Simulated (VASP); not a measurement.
TiC53 (a cell with a defect), 54 atoms in the cell. The cell holds a defect, 54 atoms: a = 7.566 Å, b = 7.566 Å, c = 7.566 Å, α = 60.00°, β = 60.00°, γ = 60.00°. 

```yaml
Program: VASP 6.6.1
Task: single point
Functional: PBE
Potentials_or_basis: VASP PAW PBE potentials, release 64 (Ti_sv, C)
Cutoff: 520 eV
k_mesh: 2 × 2 × 2
Occupations: gaussian, width 0.05 eV
Spin: collinear spin
Dipole_correction: no
Charge: -1
Further_INCAR_settings: LREAL = Auto; ALGO = Normal; EDIFF = 1e-06; NBANDS = 149; NELECT = 225.0
```

Potentials or basis: VASP PAW PBE potentials, release 64 (Ti_sv, C).

Command:

```sh
$ cat potpaw_PBE.64/Ti_sv/POTCAR potpaw_PBE.64/C/POTCAR > POTCAR
$ mpirun -np 1 vasp_std > vasp.out
```

Hardware: 1 × NVIDIA H100 80GB with 1 thread of Intel(R) Xeon(R) Platinum 8481C CPU @ 2.70GHz (Sapphire Rapids) (shared host).

**Question.** Estimate the wall time of this run.

**Answer.** Wall time 9.5 min on 1 × NVIDIA H100 80GB with 1 thread of Intel(R) Xeon(R) Platinum 8481C CPU @ 2.70GHz (Sapphire Rapids) (shared host), peak memory 1.7 GiB. Counts: scf iterations 17, k points 8.
